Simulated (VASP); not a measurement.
# PtSe2 in VASP: single point with revPBE+D3(BJ)

Aim: the single point of PtSe2 with revPBE+D3(BJ).

Program: VASP 6.6.1. These are calculated values, not measurements. Logs are shortened: lines on timing, memory, paths and dates and some standing lists are left out, and cuts for length are marked.

### Step 1. The cell of the first run

The cell holds a slab with vacuum, 3 atoms: a = 3.627 Å, b = 3.627 Å, c = 22.220 Å, α = 90.00°, β = 90.00°, γ = 120.00°.

### Step 2. Single point, revPBE+D3(BJ)

Contents of INCAR:

```
PREC = Accurate
ENCUT = 400
EDIFF = 1E-6
ISMEAR = 0
SIGMA = 0.04
LREAL = F
LASPH = T
NELM = 120
ALGO = Normal
ISIF = 2
LWAVE = F
LCHARG = F
LDIPOL = T
IDIPOL = 3
DIPOL = 0.5 0.5 0.403
GGA = RE
IVDW = 12
NBANDS = 18
GGA_COMPAT = F
NELMDL = -8
```

Contents of KPOINTS:

```
regular mesh
0
Gamma
  12 12 1
```

Contents of POSCAR:

```
PtSe2
1.0
    3.6267787253      0.0000000000      0.0000000000
   -1.8133893626      3.1408825100      0.0000000000
    0.0000000000      0.0000000000     22.2200000000
Se Pt
2 1
Direct
    0.3333333333      0.6666666667      0.3412514227
    0.6666666667      0.3333333333      0.4647849903
    0.0000000000      0.0000000000      0.4033367608
```

Potentials or basis: VASP PAW PBE potentials, release 64 (Se, Pt).

The run is started by

```console
$ cat potpaw_PBE.64/Se/POTCAR potpaw_PBE.64/Pt/POTCAR > POTCAR
$ mpirun -np 1 vasp_std > vasp.out
```

OUTCAR:

```text
PREC = Accurate
   ENCUT = 400
   EDIFF = 1E-6
   ISMEAR = 0
   LREAL = F
   LASPH = T
   NELM = 120
   ISIF = 2
   GGA = RE
   IVDW = 12
   NELMDL = -8
 IVDW          = 12

 ion  position               nearest neighbor table
   1  0.333  0.667  0.341-   3 2.51   3 2.51   3 2.51
   2  0.667  0.333  0.465-   3 2.50   3 2.50   3 2.50
   3  0.000  0.000  0.403-   2 2.50   2 2.50   2 2.50   1 2.51   1 2.51   1 2.51

  LATTYP: Found a hexagonal cell.
 ALAT       =     3.6267787253
 C/A-ratio  =     6.1266489309

  Lattice vectors:

 A1 = (   3.6267787253,   0.0000000000,   0.0000000000)
 A2 = (  -1.8133893626,   3.1408825100,   0.0000000000)
 A3 = (   0.0000000000,   0.0000000000,  22.2200000000)

Analysis of symmetry for initial positions (statically):
=====================================================================
 Subroutine PRICEL returns:
 Original cell was already a primitive cell.

 Routine SETGRP: Setting up the symmetry group for a
 hexagonal supercell.

 Subroutine GETGRP returns: Found  6 space group operations
 (whereof  6 operations were pure point group operations)
 out of a pool of 24 trial point group operations.

The static configuration has the point symmetry C_3v.

Analysis of symmetry for dynamics (positions and initial velocities):
=====================================================================
 Subroutine PRICEL returns:
 Original cell was already a primitive cell.

 Routine SETGRP: Setting up the symmetry group for a
 hexagonal supercell.

 Subroutine GETGRP returns: Found  6 space group operations
 (whereof  6 operations were pure point group operations)
 out of a pool of 24 trial point group operations.

The dynamic configuration has the point symmetry C_3v.

 Subroutine INISYM returns: Found  6 space group operations
 (whereof  6 operations are pure point group operations),
 and found     1 'primitive' translations

----------------------------------------------------------------------------------------

                                     Primitive cell

  volume of cell :     253.1144

  direct lattice vectors                    reciprocal lattice vectors
     3.626778725  0.000000000  0.000000000     0.275726775  0.159190928  0.000000000
    -1.813389363  3.140882510  0.000000000     0.000000000  0.318381855  0.000000000
     0.000000000  0.000000000 22.220000000     0.000000000  0.000000000  0.045004500

  length of vectors
     3.626778725  3.626778725 22.220000000     0.318381855  0.318381855  0.045004500

  position of ions in fractional coordinates (direct lattice)
     0.333333333  0.666666667  0.341251423
     0.666666667  0.333333333  0.464784990
     0.000000000  0.000000000  0.403336761

  ion indices of the primitive-cell ions
   primitive index   ion index
                 1           1
                 2           2
                 3           3

----------------------------------------------------------------------------------------

 KPOINTS: regular mesh

Automatic generation of k-mesh.
 Grid dimensions read from file:
 generate k-points for:   12   12    1

 Generating k-lattice:

  Cartesian coordinates                     Fractional coordinates (reciprocal lattice)
     0.022977231  0.013265911  0.000000000     0.083333333  0.000000000  0.000000000
     0.000000000  0.026531821  0.000000000     0.000000000  0.083333333  0.000000000
     0.000000000  0.000000000  0.045004500     0.000000000  0.000000000  1.000000000

  Length of vectors
     0.026531821  0.026531821  0.045004500

  Shift w.r.t. Gamma in fractional coordinates (k-lattice)
     0.000000000  0.000000000  0.000000000

 Subroutine IBZKPT returns following result:
 ===========================================

 Found     19 irreducible k-points:

 Following reciprocal coordinates:
            Coordinates               Weight
  0.000000  0.000000  0.000000      1.000000
  0.083333  0.000000  0.000000      6.000000
  0.166667  0.000000  0.000000      6.000000
  0.250000  0.000000  0.000000      6.000000
  0.333333  0.000000  0.000000      6.000000
  0.416667  0.000000  0.000000      6.000000
[... 11 lines left out ...]
  0.333333  0.250000  0.000000     12.000000
  0.333333  0.333333  0.000000      2.000000
   k-points           NKPTS =     19   k-points in BZ     NKDIM =     19   number of bands    NBANDS=     18
   number of dos      NEDOS =    301   number of ions     NIONS =      3
   total plane-waves  NPLWV =  86400
   dimension x,y,z NGX =    24 NGY =   24 NGZ =  150
   dimension x,y,z NGXF=    48 NGYF=   48 NGZF=  300
   ions per type =               2   1
   NGX,Y,Z   is equivalent  to a cutoff of  11.00, 11.00, 11.22 a.u.
   NGXF,Y,Z  is equivalent  to a cutoff of  22.00, 22.00, 22.45 a.u.
 SYSTEM =  unknown system
   PREC   = accura    normal or accurate (medium, high low for compatibility)
   ISTART =      0    job   : 0-new  1-cont  2-samecut
   ICHARG =      2    charge: 1-file 2-atom 10-const
   ISPIN  =      1    spin polarized calculation?
   LNONCOLLINEAR =      F non collinear calculations
   LSORBIT =      F    spin-orbit coupling
   LASPH  =      T    aspherical Exc in radial PAW
   ENCUT  =  400.0 eV  29.40 Ry    5.42 a.u.   5.91  5.91 36.24*2*pi/ulx,y,z
   NELM   =    120;   NELMIN=  2; NELMDL= -8     # of ELM steps
   EDIFF  = 0.1E-05   stopping-criterion for ELM
   LREAL  =      F    real-space projection
   EDIFFG = 0.1E-04   stopping-criterion for IOM
   NSW    =      0    number of steps for IOM
   IBRION =     -1    ionic relax: 0-MD 1-quasi-New 2-CG
   NFREE  =      0    steps in history (QN), initial steepest desc. (CG)
   ISIF   =      2    stress and relaxation
   ISYM   =      2    0-nonsym 1-usesym 2-fastsym
   POTIM  = 0.5000    time-step for ionic-motion
   TEBEG  =    0.0;   TEEND  =   0.0 temperature during run
   PSTRESS=    0.0 pullay stress
   NELECT =      22.0000    total number of electrons
   NUPDOWN=      -1.0000    fix difference up-down
   EMIN   =  10.00;   EMAX   =-10.00  energy-range for DOS
   EFERMI =   0.00;   METHOD = LEGACY
   ISMEAR =     0;   SIGMA  =   0.04  broadening in eV -4-tet -1-fermi 0-gaus
   EFERMI_NEDOS =   21; number of points for ismear=-14 and -15
   IALGO  =     38    algorithm
   IMIX   =      4    mixing-type and parameters
     AMIX     =   0.40;   BMIX     =  1.00
     AMIX_MAG =   1.60;   BMIX_MAG =  1.00
  volume/ion in A,a.u.               =      84.37       569.37
  Fermi-wavevector in a.u.,A,eV,Ry     =   0.725176  1.370384  7.155036  0.525880
  Thomas-Fermi vector in A             =   1.815832
   LORBIT       =      0    0 simple, 1 ext, 2 COOP (PROOUT), +10 PAW based schemes
   GGA     = RE    functional components
   LHFCALC =     F    Hartree Fock is set to
   AEXX    =    0.0000 exact exchange contribution
   IVDW    =    12    specifies the selected vdW correction
   LEPSILON=     F    determine dielectric tensor
   LRPA    =     F    only Hartree local field effects (RPA)
 non-spin polarized calculation
 Gauss-broadening in eV      SIGMA  =   0.04
  energy-cutoff  :      400.00
  volume of cell :      253.11
 maximum number of plane-waves:      4632
 NGX is ok and might be reduce to    24
   NGX = 11   NGY = 11   NGZ = 73

 dipolmoment           0.000000      0.000000      0.000074 electrons x Angstroem

 number of electron      22.0000004 magnetization

 dipolmoment           0.000000      0.000000     -0.000166 electrons x Angstroem

 Free energy of the ion-electron system (eV)
  ---------------------------------------------------
  ext. energy  EPLUGINS =         0.00000000
  ---------------------------------------------------
  free energy    TOTEN  =       -13.17063199 eV

  energy without entropy =      -13.17063199  energy(sigma->0) =      -13.17063199

 E-fermi :  -2.4629     XC(G=0):  -3.1247

 val. band max:       -2.7061307635   @ k =   0.0833   0.0000   0.0000
 cond. band min:      -1.4343236432   @ k =   0.2500   0.2500   0.0000
 fundamental gap:      1.2718071203
 Fermi energy:        -2.4629358428

 k-point     1 :       0.0000    0.0000    0.0000
  band No.  band energies     occupation
      1     -16.9932      2.00000
      2     -15.3065      2.00000
      3      -8.2473      2.00000
      4      -7.9160      2.00000
      5      -7.9160      2.00000
      6      -5.7990      2.00000
[... 10 lines left out ...]
     17       2.8874      0.00000
     18       3.6095      0.00000

 k-point     2 :       0.0833    0.0000    0.0000
  band No.  band energies     occupation
      1     -16.9131      2.00000
      2     -15.3024      2.00000
      3      -8.1642      2.00000
      4      -7.9496      2.00000
      5      -7.8722      2.00000
      6      -5.9065      2.00000
[... 10 lines left out ...]
     17       3.3666      0.00000
     18       3.7994      0.00000

 k-point     3 :       0.1667    0.0000    0.0000
  band No.  band energies     occupation
      1     -16.6827      2.00000
      2     -15.2922      2.00000
      3      -8.0392      2.00000
      4      -7.8964      2.00000
      5      -7.7606      2.00000
      6      -6.3075      2.00000
[... 10 lines left out ...]
     17       3.7644      0.00000
     18       4.0164      0.00000

 k-point     4 :       0.2500    0.0000    0.0000
  band No.  band energies     occupation
      1     -16.3356      2.00000
      2     -15.2797      2.00000
      3      -8.0754      2.00000
      4      -7.6421      2.00000
      5      -7.5836      2.00000
      6      -6.9559      2.00000
[... 10 lines left out ...]
     17       3.8155      0.00000
     18       4.5100      0.00000

 k-point     5 :       0.3333    0.0000    0.0000
  band No.  band energies     occupation
      1     -15.9400      2.00000
      2     -15.2660      2.00000
      3      -8.3446      2.00000
      4      -7.5924      2.00000
      5      -7.5858      2.00000
      6      -6.9339      2.00000
[... 10 lines left out ...]
     17       4.2793      0.00000
     18       4.6493      0.00000

 k-point     6 :       0.4167    0.0000    0.0000
  band No.  band energies     occupation
      1     -15.6166      2.00000
      2     -15.2432      2.00000
      3      -8.8935      2.00000
      4      -7.5886      2.00000
      5      -7.3563      2.00000
      6      -6.6963      2.00000
[... 10 lines left out ...]
     17       4.6871      0.00000
     18       5.5012      0.00000

 k-point     7 :       0.5000    0.0000    0.0000
  band No.  band energies     occupation
      1     -15.4995      2.00000
      2     -15.2197      2.00000
      3      -9.1303      2.00000
      4      -7.5978      2.00000
      5      -7.0437      2.00000
      6      -6.8197      2.00000
[... 10 lines left out ...]
     17       5.4051      0.00000
     18       5.8206      0.00000

 k-point     8 :       0.0833    0.0833    0.0000
  band No.  band energies     occupation
      1     -16.7577      2.00000
      2     -15.2953      2.00000
      3      -8.0068      2.00000
      4      -7.9929      2.00000
      5      -7.7953      2.00000
      6      -6.0640      2.00000
[... 10 lines left out ...]
     17       3.8791      0.00000
     18       4.0791      0.00000
[... 124 lines left out ...]
     17       4.8748      0.00000
     18       5.1222      0.00000

 k-point    15 :       0.3333    0.1667    0.0000
  band No.  band energies     occupation
      1     -15.4904      2.00000
      2     -15.2470      2.00000
      3      -8.6462      2.00000
      4      -7.7974      2.00000
      5      -7.1591      2.00000
      6      -6.5991      2.00000
[... 10 lines left out ...]
     17       5.3437      0.00000
     18       5.7777      0.00000

 k-point    16 :       0.4167    0.1667    0.0000
  band No.  band energies     occupation
      1     -15.3893      2.00000
      2     -15.2238      2.00000
      3      -8.8338      2.00000
      4      -7.8002      2.00000
      5      -7.0357      2.00000
      6      -6.5546      2.00000
[... 10 lines left out ...]
     17       5.5719      0.00000
     18       5.8103      0.00000

 k-point    17 :       0.2500    0.2500    0.0000
  band No.  band energies     occupation
      1     -15.4870      2.00000
      2     -15.2563      2.00000
      3      -8.3895      2.00000
      4      -7.8119      2.00000
      5      -7.2982      2.00000
      6      -6.7385      2.00000
[... 10 lines left out ...]
     17       5.6737      0.00000
     18       5.7402      0.00000

 k-point    18 :       0.3333    0.2500    0.0000
  band No.  band energies     occupation
      1     -15.3141      2.00000
      2     -15.2369      2.00000
      3      -8.4860      2.00000
      4      -7.8609      2.00000
      5      -7.4393      2.00000
      6      -6.5681      2.00000
[... 10 lines left out ...]
     17       5.8740      0.00000
     18       6.4466      0.00000

 k-point    19 :       0.3333    0.3333    0.0000
  band No.  band energies     occupation
      1     -15.2585      2.00000
      2     -15.2221      2.00000
      3      -8.1995      2.00000
      4      -7.8987      2.00000
      5      -7.8737      2.00000
      6      -6.4373      2.00000
[... 10 lines left out ...]
     17       6.0612      0.00000
     18       6.5352      0.00000

------------------------ aborting loop because EDIFF is reached ----------------------------------------

 vacuum level on the upper side and lower side of the slab       (xc-potential included)        -0.010        -0.007

 Edisp (eV)   -1.86577

 E8    (eV) :    -1.3446

  FORCE on cell =-STRESS in cart. coord.  units (eV):
  Direction    XX          YY          ZZ          XY          YZ          ZX
  --------------------------------------------------------------------------------------
  -------------------------------------------------------------------------------------
  Total       1.17452     1.17452     0.04064     0.00000     0.00000    -0.00000
  in kB       7.43451     7.43451     0.25725     0.00000     0.00000    -0.00000
  external pressure =        5.04 kB  Pullay stress =        0.00 kB

 VOLUME and BASIS-vectors are now :
 -----------------------------------------------------------------------------
  energy-cutoff  :      400.00
  volume of cell :      253.11
      direct lattice vectors                 reciprocal lattice vectors
     3.626778725  0.000000000  0.000000000     0.275726775  0.159190928  0.000000000
    -1.813389363  3.140882510  0.000000000     0.000000000  0.318381855  0.000000000
     0.000000000  0.000000000 22.220000000     0.000000000  0.000000000  0.045004500

 POSITION                                       TOTAL-FORCE (eV/Angst)
 -----------------------------------------------------------------------------------
     -0.00000      2.09392      7.58261        -0.000000      0.000000      0.033327
      1.81339      1.04696     10.32752         0.000000     -0.000000      0.084856
      0.00000      0.00000      8.96214        -0.000000      0.000000     -0.118183
 -----------------------------------------------------------------------------------
    total drift:                                0.000000     -0.000000     -0.000069

  FREE ENERGIE OF THE ION-ELECTRON SYSTEM (eV)
  ---------------------------------------------------
  free  energy   TOTEN  =       -15.0364025879 eV

  energy  without entropy=      -15.0364025879  energy(sigma->0) =      -15.03640259

 vacuum level on the upper side and lower side of the slab         2.599         2.600
```

It took 95 s on 1 thread of Intel Xeon 8481C, shared host; peak memory 0.3 GiB.

What came out:

* Free energy: -15.0364 eV
* Largest force: 0.118 eV/Å
* Band gap on the k mesh: 1.27 eV (least direct gap 1.59 eV)
* Dispersion energy per atom: -0.622 eV

Forces on the atoms (eV/Å):
```
Se   0.000  0.000  0.033
Se   0.000  0.000  0.085
Pt   0.000  0.000 -0.118
```

Caveat: the PAW data sets were made with another functional, which shifts forces and pressure a little; spin-orbit coupling is left out, which moves the levels of the heavy elements.
